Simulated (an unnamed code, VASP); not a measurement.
# Two plane-wave programs on Ba

```
Ba
1.0
     3.54380   -2.47550    0.00000
     3.59414    2.54734    0.00000
     0.00000    0.00000    7.11592
Ba
2
Direct
  0.78059 0.22906 0.25000
  0.21941 0.77094 0.75000
```

Alike in both runs: task single point; functional PBE; k mesh 10 × 10 × 6; occupations gaussian, width 0.1 eV; no spin polarisation.

|  | VASP | unnamed code |
| --- | --- | --- |
| version | VASP 6.6.1 | unnamed code |
| potentials or method | VASP PAW PBE potentials, release 64 (Ba_sv) | scalar-relativistic, plane waves, PAW |
| plane-wave cutoff (eV) | 520 | 420 |
| valence electrons in the cell | 20 | 20 |

```tsv
	VASP	unnamed code	unnamed code less VASP
gap on the k mesh at the Fermi level (eV)	none	none	-
pressure (GPa)	0.0	-0.1	-0.05
traceless stress, the component that is largest in VASP (GPa)	-0.17	-0.17	+0.001
rms of the force components (eV/Å)	0.101	0.100	-0.0015
```

Atom by atom the forces differ by 0.002 eV/Å (rms over components). A gap of «none» marks a metal or a gap that the smearing closes.

Spin-orbit coupling is off throughout.

Run times:

- unnamed code: 44 s of wall time on 1 thread (processor not recorded), started by `dft run input.yaml --threads 1 --pin off --max-ram 1331MiB --backend cpu --events-out ev --progress --plain --runs-dir out`.

Each run was timed once on a shared host, so it is rough. A run may also have computed things that aren't shown. The unnamed code was a development build. These times show the scale of the cost.
